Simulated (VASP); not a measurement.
Write the native input for VASP 6.6.1 that does the following.

| Quantity | Value |
| --- | --- |
| Task | G0W0 quasiparticle levels |
| Functional | r2SCAN |
| Potentials or basis | VASP PAW PBE potentials, release 64 (Ca_sv_GW, Se_GW) |
| Cutoff | 500 eV |
| k mesh | 4 × 4 × 4 |
| Occupations | gaussian, width 0.01 eV |
| Spin | no spin polarisation |
| Dipole correction | no |
| GW scheme | G0W0 |
| GW iterations | 1 |
| Cutoff of the response function | 150 |
| Frequency points | 96 |
| Empty bands | 69 |
| Further INCAR settings | ALGO = EVGW0; EDIFF = 1e-08; NBANDS = 77 |

Crystal: CaSe.

```
Ca Se
1.0
     0.00000    2.96754    2.96754
     2.96754    0.00000    2.96754
     2.96754    2.96754    0.00000
Ca Se
1 1
Direct
  0.00000 0.00000 0.00000
  0.50000 0.50000 0.50000
```

These files were run (other wordings do the same):

POSCAR

```
CaSe
1.0
    0.0000000000      2.9675351259      2.9675351259
    2.9675351259      0.0000000000      2.9675351259
    2.9675351259      2.9675351259      0.0000000000
Ca Se
1 1
Direct
    0.0000000000      0.0000000000      0.0000000000
    0.5000000000      0.5000000000      0.5000000000
```

INCAR.step1

```
SYSTEM = CaSe
PREC = Accurate
ENCUT = 500
EDIFF = 1E-8
ISMEAR = 0
SIGMA = 0.01
LREAL = .False.
LASPH = .True.
NELM = 60
ALGO = Normal
LWAVE = .True.
LCHARG = .False.
METAGGA = R2SCAN
LMIXTAU = .True.
```

INCAR.step2

```
SYSTEM = CaSe
PREC = Accurate
ENCUT = 500
EDIFF = 1E-8
ISMEAR = 0
SIGMA = 0.01
LREAL = .False.
LASPH = .True.
NELM = 1
ALGO = Exact
LWAVE = .True.
LCHARG = .False.
METAGGA = R2SCAN
LMIXTAU = .True.
NBANDS = 77
LOPTICS = .True.
ISTART = 1
```

INCAR.step3

```
SYSTEM = CaSe
PREC = Accurate
ENCUT = 500
EDIFF = 1E-8
ISMEAR = 0
SIGMA = 0.01
LREAL = .False.
LASPH = .True.
ALGO = EVGW0
LWAVE = .False.
LCHARG = .False.
METAGGA = R2SCAN
LMIXTAU = .True.
NELMGW = 1
NBANDS = 77
ENCUTGW = 150.0
NOMEGA = 96
PRECFOCK = Fast
ISTART = 1
NBANDSGW = 16
OMEGAMAX = 20
```

KPOINTS

```
regular mesh
0
Gamma
  4 4 4
  0 0 0
```

Potentials or basis: VASP PAW PBE potentials, release 64 (Ca_sv_GW, Se_GW).

Launch:

```console
$ cat potpaw_PBE.64/Ca_sv_GW/POTCAR potpaw_PBE.64/Se_GW/POTCAR > POTCAR
$ cp INCAR.step1 INCAR
$ mpirun -np 1 vasp_std > vasp.out
$ cp INCAR.step2 INCAR
$ mpirun -np 1 vasp_std > vasp.out
$ cp INCAR.step3 INCAR
$ mpirun -np 1 vasp_std > vasp.out
```

It gave:

```yaml
Quasiparticle_gap: 3.82 eV
Least_direct_quasiparticle_gap: 4.81 eV
Band_gap_of_the_starting_levels_on_the_mesh: 2.51 eV
Least_direct_gap_of_the_starting_levels_on_the_mesh: 3.46 eV
```

Caveat: the k points lie up to 0.46 Å⁻¹ apart; bands, screening cutoff and mesh are small and nothing is extrapolated, so the quasiparticle values aren't converged.

Run time: 4.1 min on 1 thread of Intel(R) Xeon(R) Platinum 8259CL CPU @ 2.50GHz (Skylake/Cascade Lake), with other jobs on the host, peak memory 0.58 GiB.
